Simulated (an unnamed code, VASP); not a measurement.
## One calculation of AgCl, two programs

```xyz
2
Lattice="0.0000 2.8841 2.7731 2.7731 0.0000 2.7731 2.7731 2.8841 0.0000" Properties=species:S:1:pos:R:3 pbc="T T T"
Ag    2.7731    2.8841    2.7731
Cl    0.0000    0.0000    0.0000
```

Change from the starting cell: strain +0.0400 x Voigt [0, 1, 0, 0, 0, 0], atoms carried along.

Alike in both runs: task single point; functional r2SCAN; k mesh 8 × 8 × 8; occupations gaussian, width 0.05 eV; no spin polarisation.

|  | VASP | unnamed code |
| --- | --- | --- |
| version | VASP 6.6.1 | unnamed code |
| potentials or method | VASP PAW PBE potentials, release 64 (Ag, Cl) | scalar-relativistic, plane waves, PAW |
| plane-wave cutoff (eV) | 520 | 500 |
| valence electrons in the cell | 18 | 26 |

VASP gave:

* gap on the k mesh at the Fermi level (eV): 1.31
* least direct gap on the mesh (eV): 3.57
* pressure (GPa): -1.8
* traceless stress, the component that is largest in VASP (GPa): -0.47

Question: Estimate the unnamed code's values.

Answer: gap on the k mesh at the Fermi level (eV): 1.36; least direct gap on the mesh (eV): 3.61; pressure (GPa): -1.7; traceless stress, the component that is largest in VASP (GPa): -0.48.

VASP's potentials were made for PBE, not for r2SCAN. VASP's potentials hold 18 valence electrons a cell and the unnamed code's 26, so a difference there can come from the potentials and not from the codes.

Time and hardware:

- unnamed code: 4.8 s of wall time on 1 thread of a virtual AMD Turin (Zen 5), started by `dft run input.yaml --threads 1 --pin off --max-ram 2560MiB --backend cpu --events-out ev --progress --plain --runs-dir out`.

Each run was timed once on a host shared with other jobs, which can slow it. A time includes anything else that the run computed. The unnamed code was a development build. These times show the scale of the cost.
